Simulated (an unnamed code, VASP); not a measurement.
# One calculation of TaN, two programs

```
Ta N
1.0
     2.77361    0.00000    0.00000
    -1.38681    2.40202    0.00000
     0.00000    0.00000    5.86002
Ta N
2 2
Direct
  0.96722 0.00000 0.00000
  0.03278 0.00000 0.50000
  0.33333 0.66667 0.25000
  0.66667 0.33333 0.75000
```

Change from the starting cell: mode 4 frozen in at -0.095 Å, equal normal strain along x and y -0.0400.

Alike in both runs: task single point; functional PBEsol; k mesh 15 × 15 × 8; occupations gaussian, width 0.15 eV; no spin polarisation.

|  | VASP | unnamed code |
| --- | --- | --- |
| version | VASP 6.6.1 | unnamed code |
| potentials or method | VASP PAW PBE potentials, release 64 (Ta_pv, N) | scalar-relativistic, plane waves, PAW |
| plane-wave cutoff (eV) | 520 | 520 |
| valence electrons in the cell | 32 | 36 |

The unnamed code gave:

- gap on the k mesh at the Fermi level (eV): none
- pressure (GPa): 34.6
- traceless stress, the component that is largest in VASP (GPa): -15.94
- rms of the force components (eV/Å): 0.668

Question: Which values does VASP return?

Answer: gap on the k mesh at the Fermi level (eV): none; pressure (GPa): 36.2; traceless stress, the component that is largest in VASP (GPa): -15.83; rms of the force components (eV/Å): 0.673.

VASP's potentials were made for PBE, not for PBEsol, and the unnamed code warns of the same on its side. Atom by atom the forces differ by 0.005 eV/Å (rms over components). A gap of «none» marks a metal or a gap that the smearing closes. Both programs put the cell under a high pressure, so it lies far from rest at this level. The functional is the same, so the differences come from potentials, cutoffs and numerics. VASP's potentials hold 32 valence electrons a cell and the unnamed code's 36, so a difference there can come from the potentials and not from the codes.

Spin-orbit coupling is off throughout.

Time and hardware:

|  | VASP | unnamed code |
| --- | --- | --- |
| wall time | not given | 29 s |
| run on | 1 core | 2 threads |
| processor | Intel Xeon Platinum 8488C (Sapphire Rapids) | Arm Neoverse N1 |
| launch command | `mpirun -np 1 vasp_std > vasp.out` | `dft run input.yaml --threads 2 --pin off --max-ram 4096MiB --backend cpu --events-out ev --progress --plain --runs-dir out` |

Each time is that of a single run on a shared host, so it is rough. A run may also have computed things that aren't shown. The unnamed code was a development build.
